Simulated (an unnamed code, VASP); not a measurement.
**TiS2: VASP beside the unnamed code**

```
Ti S
1.0
     3.41060    0.00000    0.00000
    -1.70530    2.95367    0.00000
     0.00000    0.00000    5.59525
Ti S
1 2
Direct
  0.00000 0.00000 0.00000
  0.33333 0.66667 0.25028
  0.66667 0.33333 0.74972
```

Change from the starting cell: uniaxial_z strain -2.5%.

Alike in both runs: task single point; functional HSE06; k mesh 6 × 6 × 4; occupations fermi-dirac, width 0.02 eV; no spin polarisation.

|  | VASP | unnamed code |
| --- | --- | --- |
| version | VASP 6.6.1 | unnamed code |
| potentials or method | VASP PAW PBE potentials, release 64 (Ti_sv, S) | plane waves, PAW |
| plane-wave cutoff (eV) | 400 | 420 |
| valence electrons in the cell | 24 | 24 |

The unnamed code gave:

- pressure (GPa): 0.6
- traceless stress, the component that is largest in VASP (GPa): 0.88
- rms of the force components (eV/Å): 0.107

Task: Which values does VASP return?

Result: Pressure (GPa): 0.2; traceless stress, the component that is largest in VASP (GPa): 0.94; rms of the force components (eV/Å): 0.106.

Atom by atom the forces differ by 0.001 eV/Å (rms over components). The unnamed code's warnings: stress exchange threshold loose, stress scf threshold loose.
